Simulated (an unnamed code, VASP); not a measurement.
# One calculation of TiO2, two programs

The input INCAR:

```
PREC = Accurate
ENCUT = 600
EDIFF = 1E-7
ISMEAR = 0
SIGMA = 0.02
LREAL = False
LASPH = True
NELM = 150
ALGO = Normal
ISIF = 3
LWAVE = False
LCHARG = False
LMAXMIX = 4
LDAU = True
LDAUTYPE = 2
LDAUL = 2 -1
LDAUU = 4 0
LDAUJ = 0 0
LDAUPRINT = 1
GGA = PE
IBRION = 2
NSW = 100
EDIFFG = -0.005
```

File KPOINTS:

```
Automatic mesh
0
Gamma
  8 8 8
```

POSCAR

```
TiO2
1.0
   -1.8912698400      1.8912698400      4.8075107874
    1.8912698400     -1.8912698400      4.8075107874
    1.8912698400      1.8912698400     -4.8075107874
Ti O
2 4
Direct
    0.0000000000      0.0000000000      0.0000000000
    0.7500000000      0.2500000000      0.5000000000
    0.9571521200      0.4571521200      0.5000000000
    0.2071521200      0.2071521200      0.0000000000
    0.5428478800      0.0428478800      0.5000000000
    0.7928478800      0.7928478800      0.0000000000
```

Input for the unnamed code:

```yaml
crystal:
  lattice:
    - [-1.89126984, 1.89126984, 4.8075107874]
    - [1.89126984, -1.89126984, 4.8075107874]
    - [1.89126984, 1.89126984, -4.8075107874]
  atoms:
    - { symbol: Ti, position: [0.0, 0.0, 0.0] }
    - { symbol: Ti, position: [0.75, 0.25, 0.5] }
    - { symbol: O, position: [0.95715212, 0.45715212, 0.5] }
    - { symbol: O, position: [0.20715212, 0.20715212, 0.0] }
    - { symbol: O, position: [0.54284788, 0.04284788, 0.5] }
    - { symbol: O, position: [0.79284788, 0.79284788, 0.0] }
basis:
  ecutwfc: 420
kpoints:
  mp_grid: { grid: [8, 8, 8] }
hamiltonian:
  xc: pbe
  hubbard: { sites: [{ species: Ti, l: d, u_eff: 4.0 }] }
scf:
  occupations: { method: gaussian, width: 0.02 }
output:
  forces: true
  stress: true
  eigenvalues: true
relax:
  adjacent_minimum: "off"
  f_tol: 0.005
  max_steps: 80
  cell: { stress_tol: 0.05 }
```

Alike in both runs: task relaxation of cell and atoms; functional PBE; k mesh 8 × 8 × 8; occupations gaussian, width 0.02 eV; no spin polarisation; Hubbard terms Ti d U = 4.0 eV.

```csv
,VASP,unnamed code
version,VASP 6.6.1,unnamed code
potentials or method,"VASP PAW PBE potentials, release 64 (Ti_sv, O)","scalar-relativistic, plane waves, PAW"
plane-wave cutoff (eV),600,420
valence electrons in the cell,48,48
```

|  | VASP | unnamed code | unnamed code less VASP |
| --- | --- | --- | --- |
| gap on the k mesh at the Fermi level, each at its own relaxed structure (eV) | 2.58 | 2.65 | +0.070 |
| relaxed volume (Å³/atom) | 12.07 | 11.87 | -0.195 |
| relaxed length of the cell vector where the two differ most in proportion (Å) | 5.577 | 5.584 | +0.0065 |

The programs project onto different local orbitals, so the same U acts differently, and such runs can settle in different states.

Run times:

- unnamed code: 7.6 s of wall time on 4 threads of an AMD EPYC 9R45 (Zen 5), started by `dft run input.yaml --threads 4 --pin off --max-ram 10240MiB --backend cpu --events-out ev --progress --plain --runs-dir out`.

Each time is that of a single run on a shared host, so it is rough. The unnamed code's time covers its whole relaxation, of 8 steps. The unnamed code was a development build.
